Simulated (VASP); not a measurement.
# Ti (P6/mmm) in VASP: notebook, part 3 of 3

VASP 6.6.1.

### 5 Single point, PBEsol (strain along c alone, the other axes held: +1.0 %)

INCAR

```
SYSTEM = Ti
PREC = Accurate
ENCUT = 550
EDIFF = 1E-6
ISMEAR = 0
SIGMA = 0.1
LREAL = .FALSE.
LASPH = .TRUE.
NELM = 300
ALGO = All
ISIF = 2
LWAVE = .FALSE.
LCHARG = .TRUE.
GGA = PS
LVHAR = .TRUE.
NBANDS = 25
GGA_COMPAT = .FALSE.
ISEARCH = 1
KPAR = 4
```

KPOINTS

```
Automatic mesh
0
G
  12 12 18
  0 0 0
```

POSCAR

```
Ti
1.0
    4.5152900523      0.0000000000      0.0000000000
   -2.2576450261      3.9103558907      0.0000000000
    0.0000000000      0.0000000000      2.8267815850
Ti
3
Direct
    0.0000000000      0.0000000000      0.0000000000
    0.3333333333      0.6666666667      0.5000000000
    0.6666666667      0.3333333333      0.5000000000
```

Potentials or basis: VASP PAW PBE potentials, release 64 (Ti_sv).

On the command line:

```bash
$ cat potpaw_PBE.64/Ti_sv/POTCAR > POTCAR
$ mpirun -np 4 vasp_std > vasp.out
```

OUTCAR:

```text
SYSTEM = Ti
   PREC = Accurate
   ENCUT = 550
   EDIFF = 1E-6
   ISMEAR = 0
   LREAL = .FALSE.
   LASPH = .TRUE.
   NELM = 300
   ISIF = 2
   GGA = PS

 ion  position               nearest neighbor table
   1  0.000  0.000  0.000-
   2  0.333  0.667  0.500-   3 2.61   3 2.61   3 2.61
   3  0.667  0.333  0.500-   2 2.61   2 2.61   2 2.61

  LATTYP: Found a hexagonal cell.
 ALAT       =     4.5152900523
 C/A-ratio  =     0.6260465114

  Lattice vectors:

 A1 = (   4.5152900523,   0.0000000000,   0.0000000000)
 A2 = (  -2.2576450261,   3.9103558907,   0.0000000000)
 A3 = (   0.0000000000,   0.0000000000,   2.8267815850)

Analysis of symmetry for initial positions (statically):
=====================================================================
 Subroutine PRICEL returns:
 Original cell was already a primitive cell.

 Routine SETGRP: Setting up the symmetry group for a
 hexagonal supercell.

 Subroutine GETGRP returns: Found 24 space group operations
 (whereof 24 operations were pure point group operations)
 out of a pool of 24 trial point group operations.

The static configuration has the point symmetry D_6h.

Analysis of symmetry for dynamics (positions and initial velocities):
=====================================================================
 Subroutine PRICEL returns:
 Original cell was already a primitive cell.

 Routine SETGRP: Setting up the symmetry group for a
 hexagonal supercell.

 Subroutine GETGRP returns: Found 24 space group operations
 (whereof 24 operations were pure point group operations)
 out of a pool of 24 trial point group operations.

The dynamic configuration has the point symmetry D_6h.

 Subroutine INISYM returns: Found 24 space group operations
 (whereof 24 operations are pure point group operations),
 and found     1 'primitive' translations

----------------------------------------------------------------------------------------

                                     Primitive cell

  volume of cell :      49.9108

  direct lattice vectors                    reciprocal lattice vectors
     4.515290052  0.000000000  0.000000000     0.221469715  0.127865599  0.000000000
    -2.257645026  3.910355891  0.000000000     0.000000000  0.255731199  0.000000000
     0.000000000  0.000000000  2.826781585     0.000000000  0.000000000  0.353759203

  length of vectors
     4.515290052  4.515290052  2.826781585     0.255731199  0.255731199  0.353759203

  position of ions in fractional coordinates (direct lattice)
     0.000000000  0.000000000  0.000000000
     0.333333333  0.666666667  0.500000000
     0.666666667  0.333333333  0.500000000

  ion indices of the primitive-cell ions
   primitive index   ion index
                 1           1
                 2           2
                 3           3

----------------------------------------------------------------------------------------

 KPOINTS: Automatic mesh

Automatic generation of k-mesh.
 Grid dimensions read from file:
 generate k-points for:   12   12   18

 Generating k-lattice:

  Cartesian coordinates                     Fractional coordinates (reciprocal lattice)
     0.018455810  0.010655467  0.000000000     0.083333333 -0.000000000  0.000000000
     0.000000000  0.021310933  0.000000000     0.000000000  0.083333333  0.000000000
     0.000000000  0.000000000  0.019653289     0.000000000  0.000000000  0.055555556

  Length of vectors
     0.021310933  0.021310933  0.019653289

  Shift w.r.t. Gamma in fractional coordinates (k-lattice)
     0.000000000  0.000000000  0.000000000

 Subroutine IBZKPT returns following result:
 ===========================================

 Found    190 irreducible k-points:

 Following reciprocal coordinates:
            Coordinates               Weight
  0.000000  0.000000  0.000000      1.000000
  0.083333  0.000000  0.000000      6.000000
  0.166667  0.000000  0.000000      6.000000
  0.250000  0.000000  0.000000      6.000000
  0.333333 -0.000000  0.000000      6.000000
  0.416667 -0.000000  0.000000      6.000000
[... 16 lines left out ...]
  0.250000  0.000000  0.055556     12.000000
  0.333333 -0.000000  0.055556     12.000000
 [... further k-points ...]
   k-points           NKPTS =    190   k-points in BZ     NKDIM =    190   number of bands    NBANDS=     25
   number of dos      NEDOS =    301   number of ions     NIONS =      3
   total plane-waves  NPLWV =  31104
   dimension x,y,z NGX =    36 NGY =   36 NGZ =   24
   dimension x,y,z NGXF=    72 NGYF=   72 NGZF=   48
   ions per type =               3
   NGX,Y,Z   is equivalent  to a cutoff of  13.25, 13.25, 14.11 a.u.
   NGXF,Y,Z  is equivalent  to a cutoff of  26.51, 26.51, 28.23 a.u.
 SYSTEM =  Ti
   PREC   = accura    normal or accurate (medium, high low for compatibility)
   ISTART =      0    job   : 0-new  1-cont  2-samecut
   ICHARG =      2    charge: 1-file 2-atom 10-const
   ISPIN  =      1    spin polarized calculation?
   LNONCOLLINEAR =      F non collinear calculations
   LSORBIT =      F    spin-orbit coupling
   LASPH  =      T    aspherical Exc in radial PAW
   ENCUT  =  550.0 eV  40.42 Ry    6.36 a.u.   8.63  8.63  5.41*2*pi/ulx,y,z
   NELM   =    300;   NELMIN=  2; NELMDL= -5     # of ELM steps
   EDIFF  = 0.1E-05   stopping-criterion for ELM
   LREAL  =      F    real-space projection
   EDIFFG = 0.1E-04   stopping-criterion for IOM
   NSW    =      0    number of steps for IOM
   IBRION =     -1    ionic relax: 0-MD 1-quasi-New 2-CG
   NFREE  =      0    steps in history (QN), initial steepest desc. (CG)
   ISIF   =      2    stress and relaxation
   ISYM   =      2    0-nonsym 1-usesym 2-fastsym
   POTIM  = 0.5000    time-step for ionic-motion
   TEBEG  =    0.0;   TEEND  =   0.0 temperature during run
   PSTRESS=    0.0 pullay stress
   NELECT =      36.0000    total number of electrons
   NUPDOWN=      -1.0000    fix difference up-down
   EMIN   =  10.00;   EMAX   =-10.00  energy-range for DOS
   EFERMI =   0.00;   METHOD = LEGACY
   ISMEAR =     0;   SIGMA  =   0.10  broadening in eV -4-tet -1-fermi 0-gaus
   EFERMI_NEDOS =   21; number of points for ismear=-14 and -15
   IALGO  =     58    algorithm
   IMIX   =      4    mixing-type and parameters
     AMIX     =   0.40;   BMIX     =  1.00
     AMIX_MAG =   1.60;   BMIX_MAG =  1.00
  volume/ion in A,a.u.               =      16.64       112.27
  Fermi-wavevector in a.u.,A,eV,Ry     =   1.468174  2.774447 29.327842  2.155536
  Thomas-Fermi vector in A             =   2.583704
   LORBIT       =      0    0 simple, 1 ext, 2 COOP (PROOUT), +10 PAW based schemes
   GGA     = PS    functional components
   LHFCALC =     F    Hartree Fock is set to
   AEXX    =    0.0000 exact exchange contribution
   IVDW    =     0    specifies the selected vdW correction
   LEPSILON=     F    determine dielectric tensor
   LRPA    =     F    only Hartree local field effects (RPA)
 non-spin polarized calculation
 Gauss-broadening in eV      SIGMA  =   0.10
  energy-cutoff  :      550.00
  volume of cell :       49.91
 maximum number of plane-waves:      1481
 NGX is ok and might be reduce to    36

 number of electron      36.0000007 magnetization

 Free energy of the ion-electron system (eV)
  ---------------------------------------------------
  ext. energy  EPLUGINS =         0.00000000
  ---------------------------------------------------
  free energy    TOTEN  =       -25.06120926 eV

  energy without entropy =      -25.04783466  energy(sigma->0) =      -25.05452196

 E-fermi :   8.5639     XC(G=0): -11.8416

 val. band max:        8.5586749753   @ k =   0.3333   0.2500   0.3889
 cond. band min:       8.5743257619   @ k =   0.3333   0.1667   0.3333
 fundamental gap:      0.0156507866
 Fermi energy:         8.5639211051

 k-point     1 :       0.0000    0.0000    0.0000
  band No.  band energies     occupation
      1     -48.0565      2.00000
      2     -47.7828      2.00000
      3     -47.5919      2.00000
      4     -24.4833      2.00000
      5     -24.4833      2.00000
      6     -24.3853      2.00000
[... 17 lines left out ...]
     24      10.4510      0.00000
     25      10.4516      0.00000
[... 621 lines left out ...]
      3     -47.6349      2.00000
      4     -24.6402      2.00000
      5     -24.5110      2.00000
      6     -24.2200      2.00000
[... 17 lines left out ...]
     24      10.7215      0.00000
     25      11.3372      0.00000

 [... further k-points ...]

------------------------ aborting loop because EDIFF is reached ----------------------------------------

  FORCE on cell =-STRESS in cart. coord.  units (eV):
  Direction    XX          YY          ZZ          XY          YZ          ZX
  --------------------------------------------------------------------------------------
  -------------------------------------------------------------------------------------
  Total       -0.2622325     -0.2622325     -0.8424290     -0.0000000      0.0000000     -0.0000000
  in kB       -8.4178821     -8.4178821    -27.0426768     -0.0000000      0.0000000     -0.0000000
  external PRESSURE =     -14.6261470 kB  Pullay stress =       0.0000000 kB

 VOLUME and BASIS-vectors are now :
 -----------------------------------------------------------------------------
  energy-cutoff  :      550.00
  volume of cell :       49.91
      direct lattice vectors                 reciprocal lattice vectors
     4.515290052  0.000000000  0.000000000     0.221469715  0.127865599  0.000000000
    -2.257645026  3.910355891  0.000000000     0.000000000  0.255731199  0.000000000
     0.000000000  0.000000000  2.826781585     0.000000000  0.000000000  0.353759203

 POSITION                                       TOTAL-FORCE (eV/Angst)
 -----------------------------------------------------------------------------------
      0.00000      0.00000      0.00000         0.000000      0.000000      0.000000
     -0.00000      2.60690      1.41339         0.000000     -0.000000     -0.000000
      2.25765      1.30345      1.41339        -0.000000      0.000000      0.000000
 -----------------------------------------------------------------------------------
    total drift:                                0.000000      0.000000     -0.000000

  FREE ENERGIE OF THE ION-ELECTRON SYSTEM (eV)
  ---------------------------------------------------
  free  energy   TOTEN  =       -25.0612092637 eV

  energy  without entropy=      -25.0478377344  energy(sigma->0) =      -25.05452350
```

OSZICAR:

```text
N       E                     dE             d eps       ncg     rms           ort
DAV:   1     0.440051217789E+03    0.44005E+03   -0.19883E+04  4750   0.198E+03
DAV:   2     0.212684989384E+02   -0.41878E+03   -0.41181E+03  4750   0.530E+02
DAV:   3    -0.248864119251E+02   -0.46155E+02   -0.44958E+02  4750   0.150E+02
DAV:   4    -0.283358583006E+02   -0.34494E+01   -0.34268E+01  4750   0.378E+01
DAV:   5    -0.284952961910E+02   -0.15944E+00   -0.15937E+00  4750   0.684E+00
SDA:   6    -0.203679350234E+02    0.81274E+01   -0.15937E+00  4750   0.291E+02   0.000E+00
CGA:   7    -0.240139252476E+02   -0.36460E+01   -0.36422E+01  4750   0.309E+01   0.782E-03
CGA:   8    -0.248453752318E+02   -0.83145E+00   -0.83896E+00  4750   0.687E+00  -0.778E-01
CGA:   9    -0.249571351399E+02   -0.11176E+00   -0.11163E+00  4750   0.324E+00  -0.190E-02
CGA:  10    -0.250155000408E+02   -0.58365E-01   -0.58153E-01  4750   0.189E+00  -0.466E-02
CGA:  11    -0.250469094503E+02   -0.31409E-01   -0.31427E-01  4750   0.376E-01   0.183E-04
CGA:  12    -0.250560085577E+02   -0.90991E-02   -0.91122E-02  4750   0.142E-01  -0.192E-03
[... 16 lines left out ...]
CGA:  29    -0.250612085204E+02   -0.15552E-05   -0.17020E-05  4750   0.358E-05  -0.545E-06
CGA:  30    -0.250612092637E+02   -0.74334E-06   -0.74367E-06  4750   0.440E-05  -0.124E-06
   1 F= -.25061209E+02 E0= -.25054523E+02  d E =-.133715E-01
```

It took 3.2 min on 4 MPI ranks of Intel Xeon Platinum 8259CL at 2.50GHz (Skylake/Cascade Lake), shared host; peak memory 0.53 GiB.

What came out:

```yaml
Free_energy: -25.0612 eV
Pressure: -1.5 GPa
Band_gap_on_the_k_mesh: zero (bands 18 and 19 overlap by 0.38 eV)
```

Caveat: the cell differs from its parent crystal (strain along c alone, the other axes held: +1.0 %); the PAW data sets were made with another functional, which shifts forces and pressure a little.

### 6 Summary

| task | cell | k mesh | cutoff (eV) | smearing | second try | gap on the mesh (eV) | pressure (GPa) |
| --- | --- | --- | --- | --- | --- | --- | --- |
| single point | a = 4.555, b = 4.555, c = 2.814 Å, angles 90.0, 90.0, 120.0°, 3 atoms, atomic positions A | 12 × 12 × 14 | 520 | fermi-dirac 0.15 eV | - | none | -2.5 |
| relaxation of shape and atoms at fixed volume | relaxed from a = 4.493, b = 4.493, c = 2.778 Å, angles 90.0, 90.0, 120.0°, 3 atoms, atomic positions A | 12 × 12 × 14 | 600 | fermi-dirac 0.15 eV | - | none | 2.2 |
| relaxation of cell and atoms | relaxed from a = 4.515, b = 4.515, c = 5.598 Å, angles 90.0, 90.0, 120.0°, 6 atoms, atomic positions B | 12 × 12 × 8 | 550 | gaussian 0.1 eV | timeout | none | 0.0 |
| single point | a = 4.515, b = 4.515, c = 2.827 Å, angles 90.0, 90.0, 120.0°, 3 atoms, atomic positions A | 12 × 12 × 18 | 550 | gaussian 0.1 eV | not_converged | none | -1.5 |

Alike in all rows: level PBEsol; potentials or basis VASP PAW PBE potentials, release 64 (Ti_sv); no spin polarisation.

Caveats: the PAW data sets were made with another functional, which shifts forces and pressure a little.

Absolute energies hang on the potentials; compare differences alone.
